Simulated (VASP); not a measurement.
Write the native input for VASP 6.6.1 that does the following.

| Item | Value |
| --- | --- |
| Task | single point |
| Functional | PBE |
| Potentials or basis | VASP PAW PBE potentials, release 64 (Zr_sv, Ta_pv, N) |
| Cutoff | 520 eV |
| k mesh | 4 × 4 × 4 |
| Occupations | gaussian, width 0.1 eV |
| Spin | collinear spin |
| Starting moments | [0.0, 0.0, 1.0, 1.0, 0.0, 0.0] μB |
| Dipole correction | no |
| Further INCAR settings | ALGO = Normal; EDIFF = 1e-07; NBANDS = 41 |

The structure of ZrTaN lies in POSCAR:

```
ZrTaN
1.0
    3.9064368847      0.0000000000      0.0000000000
    0.0000000000      3.9064368847      0.0000000000
    0.0000000000      0.0000000000      6.3304102373
Zr Ta N
2 2 2
Direct
    0.0000000000      0.0000000000      0.7500000000
    0.0000000000      0.0000000000      0.2500000000
    0.5000000000      0.5000000000      0.0000000000
    0.5000000000      0.5000000000      0.5000000000
    0.5000000000      0.0000000000      0.5000000000
    0.0000000000      0.5000000000      0.0000000000
```

The cell was generated, and may not be a known phase.

These files were run (other wordings do the same):

INCAR

```
ALGO = Normal
EDIFF = 1E-7
ENCUT = 520
GGA = PE
ISIF = 2
ISMEAR = 0
ISPIN = 2
LASPH = T
LCHARG = F
LMAXMIX = 4
LORBIT = 11
LREAL = F
LWAVE = F
MAGMOM = 0 0 1 1 0 0
NBANDS = 41
NELM = 150
PREC = Accurate
SIGMA = 0.1
```

KPOINTS

```
k-points
0
Gamma
  4 4 4
```

Potentials or basis: VASP PAW PBE potentials, release 64 (Zr_sv, Ta_pv, N).

Launch:

```sh
$ cat potpaw_PBE.64/Zr_sv/POTCAR potpaw_PBE.64/Ta_pv/POTCAR potpaw_PBE.64/N/POTCAR > POTCAR
$ mpirun -np 1 vasp_std > vasp.out
```

Results of the run:

```json
{
  "Pressure": "0.2 GPa",
  "Band gap on the k mesh": "zero (filled and empty bands overlap)",
  "Net moment": "0.00 μB per cell",
  "Valence electrons inside the program's atomic spheres": "Zr 9.73; Ta 8.98; N 3.75"
}
```

Caveat: the k points lie up to 0.40 Å⁻¹ apart; spin-orbit coupling is left out, which moves the levels of the heavy elements.

It took 75 s on 1 thread of Intel(R) Xeon(R) 6975P-C (Granite Rapids) (shared host), peak memory 0.29 GiB.
